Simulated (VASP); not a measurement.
# ZnSnP2 (I-42d) in VASP: a series of runs, part 2 of 2

VASP 6.6.1. Earlier steps stand in the parts before.

## 5. Single point, PBEsol

This run uses another cell than the first one, of 22.28 Å³/atom.

INCAR

```
SYSTEM = ZnSnP2
ALGO = Normal
EDIFF = 1E-6
ENCUT = 500
GGA = PS
GGA_COMPAT = .FALSE.
ISIF = 2
ISMEAR = 0
LASPH = .TRUE.
LCHARG = .TRUE.
LELF = .TRUE.
LREAL = .FALSE.
LVHAR = .TRUE.
LWAVE = .FALSE.
NBANDS = 46
NELM = 120
PREC = Accurate
SIGMA = 0.05
```

KPOINTS

```
k-points
0
G
  8 8 8
  0 0 0
```

POSCAR

```
ZnSnP2
1.0
   -2.8105826831      2.8105826831      5.6407460960
    2.8105826831     -2.8105826831      5.6407460960
    2.8105826831      2.8105826831     -5.6407460960
Zn Sn P
2 2 4
Direct
    0.7500000000      0.2500000000      0.5000000000
    0.0000000000      0.0000000000      0.0000000000
    0.2500000000      0.7500000000      0.5000000000
    0.5000000000      0.5000000000      0.0000000000
    0.3750000000      0.3504879709      0.4754879709
    0.6495120291      0.1250000000      0.0245120291
    0.1004879709      0.6250000000      0.9754879709
    0.8750000000      0.8995120291      0.5245120291
```

Command:

```bash
> cat potpaw_PBE.64/Zn/POTCAR potpaw_PBE.64/Sn_d/POTCAR potpaw_PBE.64/P/POTCAR > POTCAR
> mpirun -np 1 vasp_std > vasp.out
```

It took 13 min on 1 thread of Oxide Virtual Turin-like, shared host; peak memory 0.56 GiB.

Results (log left out):

- Free energy: -36.1539 eV
- Pressure: 0.1 GPa
- Largest force: 0.026 eV/Å
- Band gap on the k mesh: 0.81 eV

Forces in eV/Å, atoms in the order of the input:
```
Zn   0.000  0.000  0.000
Zn   0.000  0.000  0.000
Sn   0.000  0.000  0.000
Sn   0.000  0.000  0.000
P    0.026  0.000  0.000
P    0.000 -0.026  0.000
P    0.000  0.026  0.000
P   -0.026  0.000  0.000
```

Levels at points of the mesh, in eV from the valence-band top:
```tsv
k point	band 33	band 34	band 35	band 36	band 37	band 38	band 39	band 40
(0.00, 0.00, 0.00)	-2.61	-0.01	0.00	0.00	0.81	1.24	1.48	3.28
(0.50, 0.00, 0.00)	-2.31	-1.98	-1.52	-1.03	2.47	2.58	2.68	3.59
(0.50, 0.50, 0.00)	-1.13	-1.13	-0.85	-0.85	1.04	1.04	2.79	2.79
(0.50, 0.50, 0.50)	-1.75	-1.75	-1.44	-1.44	1.23	1.23	1.25	1.25
```

Caveat: the PAW data sets were made with another functional, which shifts forces and pressure a little; spin-orbit coupling is left out, which moves the levels of the heavy elements. A k mesh can miss the band edges.

## 6. Single point, PBEsol

This run uses another cell than the first one, of 21.71 Å³/atom.

INCAR

```
SYSTEM = ZnSnP2
PREC = Accurate
ENCUT = 500
EDIFF = 1E-6
ISMEAR = 0
SIGMA = 0.05
LREAL = .FALSE.
LASPH = .TRUE.
NELM = 120
ALGO = Normal
ISIF = 2
LWAVE = .FALSE.
LCHARG = .FALSE.
GGA = PS
NBANDS = 46
GGA_COMPAT = .FALSE.
```

KPOINTS

```
regular mesh
0
G
  8 8 8
  0 0 0
```

Changes to POSCAR since step 5:

```diff
@@ -2,5 +2,5 @@
 1.0
-   -2.8105826831      2.8105826831      5.6407460960
-    2.8105826831     -2.8105826831      5.6407460960
-    2.8105826831      2.8105826831     -5.6407460960
+   -2.7403000000      2.7403000000      5.7817500000
+    2.7403000000     -2.7403000000      5.7817500000
+    2.7403000000      2.7403000000     -5.7817500000
 Zn Sn P
```

Potentials or basis: VASP PAW PBE potentials, release 64 (Zn, Sn_d, P).

Command:

```bash
> cat potpaw_PBE.64/Zn/POTCAR potpaw_PBE.64/Sn_d/POTCAR potpaw_PBE.64/P/POTCAR > POTCAR
> mpirun -np 1 vasp_std > vasp.out
```

OUTCAR:

```text
SYSTEM = ZnSnP2
   PREC = Accurate
   ENCUT = 500
   EDIFF = 1E-6
   ISMEAR = 0
   LREAL = .FALSE.
   LASPH = .TRUE.
   NELM = 120
   ISIF = 2
   GGA = PS

 ion  position               nearest neighbor table
   1  0.750  0.250  0.500-   6 2.34   7 2.34   8 2.34   5 2.34
   2  0.000  0.000  0.000-   8 2.34   6 2.34   5 2.34   7 2.34
   3  0.250  0.750  0.500-   6 2.50   5 2.50   8 2.50   7 2.50
   4  0.500  0.500  0.000-   8 2.50   6 2.50   7 2.50   5 2.50
   5  0.375  0.350  0.475-   2 2.34   1 2.34   4 2.50   3 2.50
   6  0.650  0.125  0.025-   1 2.34   2 2.34   3 2.50   4 2.50
[... 1393 lines left out ...]
  Total        3.3839041      3.3839041      0.0415011      0.0000000      0.0000000      0.0000000
  in kB       31.2185772     31.2185772      0.3828731      0.0000000      0.0000000      0.0000000
  external PRESSURE =      20.9400092 kB  Pullay stress =       0.0000000 kB

 VOLUME and BASIS-vectors are now :
 -----------------------------------------------------------------------------
  energy-cutoff  :      500.00
  volume of cell :      173.67
      direct lattice vectors                 reciprocal lattice vectors
    -2.740300000  2.740300000  5.781750000     0.000000000  0.182461774  0.086479007
     2.740300000 -2.740300000  5.781750000     0.182461774  0.000000000  0.086479007
     2.740300000  2.740300000 -5.781750000     0.182461774  0.182461774  0.000000000

 POSITION                                       TOTAL-FORCE (eV/Angst)
 -----------------------------------------------------------------------------------
     -0.00000      2.74030      2.89087        -0.000000      0.000000     -0.000000
      0.00000      0.00000      0.00000        -0.000000      0.000000      0.000000
      2.74030     -0.00000      2.89087        -0.000000      0.000000      0.000000
      0.00000      0.00000      5.78175         0.000000      0.000000      0.000000
      1.23581      1.37015      1.44544        -0.100234      0.000000     -0.000000
     -1.37015      1.50449      4.33631        -0.000000      0.100234     -0.000000
      4.11045      1.23581     -1.44544         0.000000     -0.100234     -0.000000
      1.50449      1.37015      7.22719         0.100234      0.000000     -0.000000
 -----------------------------------------------------------------------------------
    total drift:                               -0.000001     -0.000001     -0.000001

  FREE ENERGIE OF THE ION-ELECTRON SYSTEM (eV)
  ---------------------------------------------------
  free  energy   TOTEN  =       -36.0681622857 eV

  energy  without entropy=      -36.0681622857  energy(sigma->0) =      -36.06816229
```

OSZICAR:

```text
N       E                     dE             d eps       ncg     rms          rms(c)
DAV:   1     0.663961729888E+03    0.66396E+03   -0.32413E+04  5488   0.195E+03
DAV:   2     0.661483945566E+02   -0.59781E+03   -0.57981E+03  5436   0.525E+02
DAV:   3    -0.319167669363E+02   -0.98065E+02   -0.95766E+02  6046   0.182E+02
DAV:   4    -0.374851930171E+02   -0.55684E+01   -0.55359E+01  6722   0.443E+01
DAV:   5    -0.376174429980E+02   -0.13225E+00   -0.13215E+00  6624   0.743E+00    0.107E+01
DAV:   6    -0.361285877217E+02    0.14889E+01   -0.37816E+00  7316   0.369E+01    0.728E+00
DAV:   7    -0.360911815310E+02    0.37406E-01   -0.27486E+00  6610   0.936E+00    0.323E+00
DAV:   8    -0.360726498227E+02    0.18532E-01   -0.10990E-01  6218   0.201E+00    0.152E+00
DAV:   9    -0.360681466940E+02    0.45031E-02   -0.32078E-02  6720   0.822E-01    0.234E-01
DAV:  10    -0.360679894229E+02    0.15727E-03   -0.28128E-03  6788   0.380E-01    0.985E-02
DAV:  11    -0.360681263265E+02   -0.13690E-03   -0.27534E-04  6876   0.796E-02    0.546E-02
DAV:  12    -0.360681617776E+02   -0.35451E-04   -0.40216E-05  5902   0.396E-02    0.115E-02
DAV:  13    -0.360681618944E+02   -0.11678E-06   -0.10568E-05  5782   0.223E-02    0.504E-03
DAV:  14    -0.360681622857E+02   -0.39129E-06   -0.18613E-06  4282   0.948E-03
   1 F= -.36068162E+02 E0= -.36068162E+02  d E =-.829108E-12
```

It took 20 min on 1 thread of Oxide Virtual Turin-like, shared host; peak memory 0.61 GiB.

Results:

```
Free energy            : -36.0682 eV
Pressure               : 2.1 GPa
Largest force          : 0.100 eV/Å
Band gap on the k mesh : 0.83 eV
```

Forces on the atoms (eV/Å):
```
Zn   0.000  0.000  0.000
Zn   0.000  0.000  0.000
Sn   0.000  0.000  0.000
Sn   0.000  0.000  0.000
P   -0.100  0.000  0.000
P    0.000  0.100  0.000
P    0.000 -0.100  0.000
P    0.100  0.000  0.000
```

Levels at points of the mesh, in eV from the valence-band top:
| k point | band 34 | band 35 | band 36 | band 37 | band 38 | band 39 |
| --- | --- | --- | --- | --- | --- | --- |
| (0.00, 0.00, 0.00) | -0.30 | 0.00 | 0.00 | 0.83 | 1.33 | 1.63 |
| (0.50, 0.00, 0.00) | -2.26 | -1.69 | -1.23 | 2.34 | 2.41 | 2.58 |
| (0.50, 0.50, 0.00) | -1.06 | -0.92 | -0.92 | 0.97 | 0.97 | 3.03 |
| (0.50, 0.50, 0.50) | -1.73 | -1.46 | -1.46 | 0.99 | 0.99 | 1.13 |

Caveat: the PAW data sets were made with another functional, which shifts forces and pressure a little; spin-orbit coupling is left out, which moves the levels of the heavy elements.

## 7. Single point, PBEsol

This run uses another cell than the first one, of 22.24 Å³/atom.

INCAR

```
ALGO = Normal ; EDIFF = 1E-6
ENCUT = 500 ; GGA = PS
GGA_COMPAT = F ; ISIF = 2
ISMEAR = 0 ; LASPH = T
LCHARG = T ; LELF = T
LREAL = F ; LVHAR = T
LWAVE = F ; NBANDS = 46
NELM = 120 ; PREC = Accurate
SIGMA = 0.05
```

KPOINTS

```
k-points
0
Gamma
  8 8 8
```

Changes to POSCAR since step 6:

```diff
@@ -2,5 +2,5 @@
 1.0
-   -2.7403000000      2.7403000000      5.7817500000
-    2.7403000000     -2.7403000000      5.7817500000
-    2.7403000000      2.7403000000     -5.7817500000
+   -2.8808500000      2.8808500000      5.3587000000
+    2.8808500000     -2.8808500000      5.3587000000
+    2.8808500000      2.8808500000     -5.3587000000
 Zn Sn P
```

Command:

```bash
> cat potpaw_PBE.64/Zn/POTCAR potpaw_PBE.64/Sn_d/POTCAR potpaw_PBE.64/P/POTCAR > POTCAR
> mpirun -np 1 vasp_std > vasp.out
```

Wall time 15 min (1 thread of Oxide Virtual Turin-like, shared host); peak memory 0.57 GiB.

It converged, with:

| Quantity | Value |
| --- | --- |
| Free energy | -36.0438 eV |
| Pressure | 0.1 GPa |
| Largest force | 0.138 eV/Å |
| Band gap on the k mesh | 0.59 eV |

Forces on the atoms (eV/Å):
```
Zn   0.000  0.000  0.000
Zn   0.000  0.000  0.000
Sn   0.000  0.000  0.000
Sn   0.000  0.000  0.000
P    0.138  0.000  0.000
P    0.000 -0.138  0.000
P    0.000  0.138  0.000
P   -0.138  0.000  0.000
```

Stress tensor (GPa, compression positive):
```
-1.18  0.00  0.00
 0.00 -1.18  0.00
 0.00  0.00  2.52
```

Levels at points of the mesh, in eV from the valence-band top:
```csv
k point,band 33,band 34,band 35,band 36,band 37,band 38,band 39,band 40
"(0.00, 0.00, 0.00)",-3.10,-0.34,-0.34,0.00,0.59,0.73,0.88,3.15
"(0.50, 0.00, 0.00)",-2.52,-2.02,-1.69,-1.14,2.32,2.35,2.70,3.39
"(0.50, 0.50, 0.00)",-1.59,-1.59,-0.96,-0.96,0.76,0.76,2.17,2.17
"(0.50, 0.50, 0.50)",-2.19,-2.19,-1.83,-1.83,0.94,0.94,1.18,1.18
```

Caveat: semilocal functionals underestimate gaps, and a narrow one can read as zero; the PAW data sets were made with another functional, which shifts forces and pressure a little; spin-orbit coupling is left out, which moves the levels of the heavy elements. A k mesh can miss the band edges.

## 8. Summary

```tsv
cell	gap on the mesh (eV)	pressure (GPa)	largest force (eV/Å)
a = 7.024 Å, angles 135.3, 135.3, 65.0°, 8 atoms	0.73	4.4	0.23
a = 6.672 Å, angles 130.2, 130.2, 73.1°, 8 atoms	0.73	4.3	0.01
a = 7.078 Å, angles 134.4, 134.4, 66.4°, 8 atoms	0.63	0.1	0.08
a = 6.900 Å, angles 131.9, 131.9, 70.3°, 8 atoms	0.81	0.1	0.03
a = 6.960 Å, angles 133.6, 133.6, 67.7°, 8 atoms	0.83	2.1	0.10
a = 6.732 Å, angles 129.3, 129.3, 74.5°, 8 atoms	0.59	0.1	0.14
```

Alike in all rows: task single point; level PBEsol; potentials or basis VASP PAW PBE potentials, release 64 (Zn, Sn_d, P); no spin polarisation; k mesh 8 × 8 × 8; cutoff (eV) 500; smearing gaussian 0.05 eV.

Caveats: the PAW data sets were made with another functional, which shifts forces and pressure a little; spin-orbit coupling is left out, which moves the levels of the heavy elements; semilocal functionals underestimate gaps, and a narrow one can read as zero (at least some runs); the stress differs along the axes, from -0 to 7 GPa (at least some runs); the cell stands under pressure (at least some runs).

Absolute energies hang on the potentials; compare differences alone.
